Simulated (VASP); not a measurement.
# Er (Im-3m) in VASP: notebook, part 2 of 2

VASP 6.6.1. Earlier steps stand in the parts before.

## 3. Single point, PBE, collinear spin, ferromagnetic start (29.71 Å³/atom)

This run uses another cell than the first one, of 29.71 Å³/atom.

Contents of INCAR:

```
SYSTEM = Er
PREC     = Accurate       ! precision mode
ENCUT    = 690            ! plane-wave cutoff, eV
EDIFF    = 1E-6           ! SCF threshold, eV
ISMEAR   = -1             ! smearing method
SIGMA    = 0.05           ! smearing width, eV
LREAL    = .False.        ! projectors in reciprocal space
LASPH    = .True.         ! aspherical terms in the spheres
NELM     = 300            ! most SCF steps
ALGO     = All            ! electronic algorithm
ISIF     = 2              ! what is computed and relaxed
LWAVE    = .False.        ! write WAVECAR
LCHARG   = .False.        ! write CHGCAR
ISPIN    = 2              ! spin polarisation
MAGMOM   = 3              ! initial moments
LORBIT   = 11             ! projections on sites
LMAXMIX  = 6              ! l up to which the mixer works
GGA      = PE             ! functional
NBANDS   = 21             ! bands
GGA_COMPAT= .False.      
ISEARCH  = 1            
KPAR     = 4
```

Contents of KPOINTS:

```
Automatic mesh
0
Gamma
  9 9 9
  0 0 0
```

Contents of POSCAR:

```
Er
1.0
   -1.9512062825      1.9512062825      1.9512062825
    1.9512062825     -1.9512062825      1.9512062825
    1.9512062825      1.9512062825     -1.9512062825
Er
1
Direct
    0.0000000000      0.0000000000      0.0000000000
```

Potentials or basis: VASP PAW PBE potentials, release 64 (Er).

On the command line:

```sh
$ cat potpaw_PBE.64/Er/POTCAR > POTCAR
$ mpirun -np 4 vasp_std > vasp.out
```

OUTCAR:

```text
SYSTEM = Er
   PREC = Accurate
   ENCUT = 690
   EDIFF = 1E-6
   ISMEAR = -1
   LREAL = .False.
   LASPH = .True.
   NELM = 300
   ISIF = 2
   ISPIN = 2
   LORBIT = 11
   GGA = PE

 ion  position               nearest neighbor table
   1  0.000  0.000  0.000-

  LATTYP: Found a body centered cubic cell.
 ALAT       =     3.9024125650

  Lattice vectors:

 A1 = (  -1.9512062825,   1.9512062825,   1.9512062825)
 A2 = (   1.9512062825,  -1.9512062825,   1.9512062825)
 A3 = (   1.9512062825,   1.9512062825,  -1.9512062825)

Analysis of symmetry for initial positions (statically):
=====================================================================
 Subroutine PRICEL returns:
 Original cell was already a primitive cell.

 Routine SETGRP: Setting up the symmetry group for a
 body centered cubic supercell.

 Subroutine GETGRP returns: Found 48 space group operations
 (whereof 48 operations were pure point group operations)
 out of a pool of 48 trial point group operations.

The static configuration has the point symmetry O_h .

Analysis of symmetry for dynamics (positions and initial velocities):
[... 760 lines left out ...]
 k-point     1 :       0.0000    0.0000    0.0000
  band No.  band energies     occupation
      1     -45.7205      1.00000
      2     -19.7696      1.00000
      3     -19.7696      1.00000
      4     -19.7696      1.00000
      5      -2.6961      1.00000
      6       1.7928      1.00000
[... 565 lines left out ...]
     20      15.3822      0.00000
     21      18.8634      0.00000

 [... further k-points ...]

------------------------ aborting loop because EDIFF is reached ----------------------------------------

  FORCE on cell =-STRESS in cart. coord.  units (eV):
  Direction    XX          YY          ZZ          XY          YZ          ZX
  --------------------------------------------------------------------------------------
  -------------------------------------------------------------------------------------
  Total        0.7412773      0.7412773      0.7412773     -0.0000000      0.0000000      0.0000000
  in kB       39.9688568     39.9688568     39.9688568     -0.0000000      0.0000000      0.0000000
  external PRESSURE =      39.9688568 kB  Pullay stress =       0.0000000 kB

 VOLUME and BASIS-vectors are now :
 -----------------------------------------------------------------------------
  energy-cutoff  :      690.00
  volume of cell :       29.71
      direct lattice vectors                 reciprocal lattice vectors
    -1.951206283  1.951206283  1.951206283     0.000000000  0.256251737  0.256251737
     1.951206283 -1.951206283  1.951206283     0.256251737  0.000000000  0.256251737
     1.951206283  1.951206283 -1.951206283     0.256251737  0.256251737  0.000000000

 POSITION                                       TOTAL-FORCE (eV/Angst)
 -----------------------------------------------------------------------------------
      0.00000      0.00000      0.00000         0.000000     -0.000000      0.000000
 -----------------------------------------------------------------------------------
    total drift:                               -0.000000     -0.000000      0.000000

  FREE ENERGIE OF THE ION-ELECTRON SYSTEM (eV)
  ---------------------------------------------------
  free  energy   TOTEN  =        -5.1212427225 eV

  energy  without entropy=       -5.0741316770  energy(sigma->0) =       -5.09768720

 total charge

# of ion       s       p       d       f       tot
--------------------------------------------------
    1        2.143   5.756   0.414  11.353  19.666

 magnetization (x)

# of ion       s       p       d       f       tot
--------------------------------------------------
    1        0.003  -0.030  -0.018   2.437   2.392
```

Run time: 3.3 min. Hardware: 4 MPI ranks of AMD EPYC 7R43 (Zen 3), shared host; peak memory 0.25 GiB.

Results:

* Free energy: -5.1212 eV
* Pressure: 4.0 GPa
* Net moment: 2.31 μB per cell
* Site moments: Er +2.39 μB
* Valence electrons inside the program's atomic spheres: Er 19.67

Caveat: the magnetic or orbital state may not be the lowest; the cell stands under pressure; spin-orbit coupling is left out, which moves the levels of the heavy elements; semilocal functionals describe open f shells poorly, which spoils levels, moments and volumes. The state reached can hang on the start; a lower one may exist.

## 4. Single point, pbesol exchange, pbe correlation, collinear spin, ferromagnetic start

Contents of INCAR:

```
  PREC = Accurate
  ENCUT = 600
  EDIFF = 1E-6
  ISMEAR = 1
  SIGMA = 0.1
  LREAL = False
  LASPH = True
  NELM = 200
  ALGO = Normal
  ISIF = 2
  LWAVE = False
  LCHARG = False
  ISPIN = 2
  MAGMOM = -2.71
  LORBIT = 11
  LMAXMIX = 6
  GGA = LIBXC
  LIBXC1 = GGA_X_PBE_SOL
  LIBXC2 = GGA_C_PBE
  NBANDS = 21
  GGA_COMPAT = False
```

Contents of KPOINTS:

```
regular mesh
0
Gamma
  9 9 9
```

Contents of POSCAR:

```
Er
1.0
   -1.9779384575      1.9779384575      1.9779384575
    1.9779384575     -1.9779384575      1.9779384575
    1.9779384575      1.9779384575     -1.9779384575
Er
1
Direct
    0.0000000000      0.0000000000      0.0000000000
```

Potentials or basis: VASP PAW PBE potentials, release 64 (Er).

On the command line:

```sh
$ cat potpaw_PBE.64/Er/POTCAR > POTCAR
$ mpirun -np 1 vasp_std > vasp.out
```

OUTCAR:

```text
PREC = Accurate
   ENCUT = 600
   EDIFF = 1E-6
   ISMEAR = 1
   LREAL = False
   LASPH = True
   NELM = 200
   ISIF = 2
   ISPIN = 2
   LORBIT = 11
   GGA = LIBXC

 ion  position               nearest neighbor table
   1  0.000  0.000  0.000-

  LATTYP: Found a body centered cubic cell.
 ALAT       =     3.9558769150

  Lattice vectors:

 A1 = (  -1.9779384575,   1.9779384575,   1.9779384575)
 A2 = (   1.9779384575,  -1.9779384575,   1.9779384575)
 A3 = (   1.9779384575,   1.9779384575,  -1.9779384575)

Analysis of symmetry for initial positions (statically):
[... 1357 lines left out ...]
  -------------------------------------------------------------------------------------
  Total       -0.0113008     -0.0113008     -0.0113008     -0.0000000     -0.0000000      0.0000000
  in kB       -0.5849537     -0.5849537     -0.5849537     -0.0000000     -0.0000000      0.0000000
  external PRESSURE =      -0.5849537 kB  Pullay stress =       0.0000000 kB

 VOLUME and BASIS-vectors are now :
 -----------------------------------------------------------------------------
  energy-cutoff  :      600.00
  volume of cell :       30.95
      direct lattice vectors                 reciprocal lattice vectors
    -1.977938458  1.977938458  1.977938458     0.000000000  0.252788452  0.252788452
     1.977938458 -1.977938458  1.977938458     0.252788452  0.000000000  0.252788452
     1.977938458  1.977938458 -1.977938458     0.252788452  0.252788452  0.000000000

 POSITION                                       TOTAL-FORCE (eV/Angst)
 -----------------------------------------------------------------------------------
      0.00000      0.00000      0.00000         0.000000     -0.000000      0.000000
 -----------------------------------------------------------------------------------
    total drift:                                0.000000     -0.000000     -0.000000

  FREE ENERGIE OF THE ION-ELECTRON SYSTEM (eV)
  ---------------------------------------------------
  free  energy   TOTEN  =        -5.4534211257 eV

  energy  without entropy=       -5.4510670136  energy(sigma->0) =       -5.45263642

 total charge

# of ion       s       p       d       f       tot
--------------------------------------------------
    1        2.138   5.752   0.375  11.370  19.635

 magnetization (x)

# of ion       s       p       d       f       tot
--------------------------------------------------
    1       -0.003   0.030   0.023  -2.415  -2.365
```

stdout:

```text
POSCAR found type information on POSCAR Er
 POSCAR found :  1 types and       1 ions
 scaLAPACK will be used
 -----------------------------------------------------------------------------
|                                                                             |
|                                                                             |
|     You enforced a specific xc type in the INCAR file but a different       |
|     I HOPE YOU KNOW WHAT YOU ARE DOING!                                     |
|                                                                             |
 -----------------------------------------------------------------------------

 LDA part: xc-table for (None,None), standard interpolation
 POSCAR, INCAR and KPOINTS ok, starting setup
 FFT: planning ... GRIDC
 FFT: planning ... GRID_SOFT
 FFT: planning ... GRID
 WAVECAR not read
 entering main loop
```

Run time: 98 s. Hardware: 1 thread of Intel Xeon 6975P-C (Granite Rapids), shared host; peak memory 0.23 GiB.

What came out:

```yaml
Free_energy: -5.4534 eV
Pressure: -0.1 GPa
Net_moment: -2.26 μB per cell
Site_moments: Er -2.37 μB
Valence_electrons_inside_the_program's_atomic_spheres: Er 19.64
```

Levels at points of the mesh, in eV from the Fermi level:
Spin up:
```csv
k point,band 7,band 8,band 9,band 10,band 11,band 12,band 13,band 14
"(0.00, 0.00, 0.00)",-0.35,-0.35,-0.35,-0.02,-0.02,-0.02,2.68,2.68
```
Spin down:
```tsv
k point	band 9	band 10	band 11	band 12	band 13	band 14	band 15	band 16
(0.00, 0.00, 0.00)	-1.79	-1.74	-1.74	-1.74	2.54	2.54	2.54	4.85
```

Caveat: the magnetic or orbital state may not be the lowest; the PAW data sets were made with another functional, which shifts forces and pressure a little; spin-orbit coupling is left out, which moves the levels of the heavy elements; semilocal functionals describe open f shells poorly, which spoils levels, moments and volumes. The state reached can hang on the start; a lower one may exist.

## 5. Overview

| level | spin | cell | cutoff (eV) | smearing | second try | gap on the mesh (eV) | pressure (GPa) | moment (μB) |
| --- | --- | --- | --- | --- | --- | --- | --- | --- |
| PBE | off | a = 3.426 Å, angles 109.5°, 1 atom | 690 | fermi-dirac 0.05 eV | not_converged | none | 1.7 | - |
| PBE | collinear, ferromagnetic start | a = 3.380 Å, angles 109.5°, 1 atom | 690 | fermi-dirac 0.05 eV | not_converged | none | 4.0 | 2.31 |
| pbesol exchange, pbe correlation | collinear, ferromagnetic start | a = 3.426 Å, angles 109.5°, 1 atom | 600 | methfessel-paxton 0.1 eV | - | none | -0.1 | 2.26 |

Alike in all rows: task single point; potentials or basis VASP PAW PBE potentials, release 64 (Er); k mesh 9 × 9 × 9.

Caveats: spin-orbit coupling is left out, which moves the levels of the heavy elements; semilocal functionals describe open f shells poorly, which spoils levels, moments and volumes; the magnetic or orbital state may not be the lowest (at least some runs); the cell stands under pressure (at least some runs); the PAW data sets were made with another functional, which shifts forces and pressure a little (at least some runs).

Absolute energies hang on the potentials; compare differences alone.
